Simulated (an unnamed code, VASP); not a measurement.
## Two plane-wave programs on ScAlN2

```
Sc Al N
1.0
    -3.37437    0.00000    0.00000
     0.00000    6.08148    0.02463
     1.68719   -3.06269   -4.72273
Sc Al N
2 2 4
Direct
  0.02032 0.34304 0.04063
  0.77900 0.44091 0.55800
  0.50557 0.85254 0.01113
  0.24860 0.91803 0.49721
  0.79543 0.10423 0.59086
  0.29327 0.65549 0.58655
  0.55705 0.19970 0.11409
  0.03676 0.72205 0.07352
```

Alike in both runs: functional PBE; k mesh 6 × 6 × 6; occupations gaussian, width 0.1 eV; no spin polarisation.

The unnamed code relaxed the structure, and its values are those at the end. VASP's run is a single point on that final structure, the one shown.

|  | VASP | unnamed code |
| --- | --- | --- |
| version | VASP 6.6.1 | unnamed code |
| potentials or method | VASP PAW PBE potentials, release 64 (Sc_sv, Al, N), cutoff 520 eV | scalar-relativistic, plane waves, PAW |
| valence electrons in the cell | 48 | 48 |

```csv
,VASP,unnamed code,unnamed code less VASP
gap on the k mesh at the Fermi level (eV),2.18,2.19,+0.014
least direct gap on the mesh (eV),2.64,2.64,+0.001
pressure (GPa),0.5,0.1,-0.37
rms of the force components (eV/Å),0.031,0.011,-0.0197
```

With one functional, cell and mesh, what is left measures potentials, basis and numerics.

Time and hardware:

- unnamed code: 26 s of wall time on 4 threads of an Intel Xeon 6975P-C (Granite Rapids), started by `dft run input.yaml --threads 4 --pin off --max-ram 12288MiB --backend cpu --events-out ev --progress --plain --runs-dir out`.

Each time is that of a single run on a shared host, so it is rough. The unnamed code's time covers its whole relaxation, of 10 steps. The unnamed code was a development build.
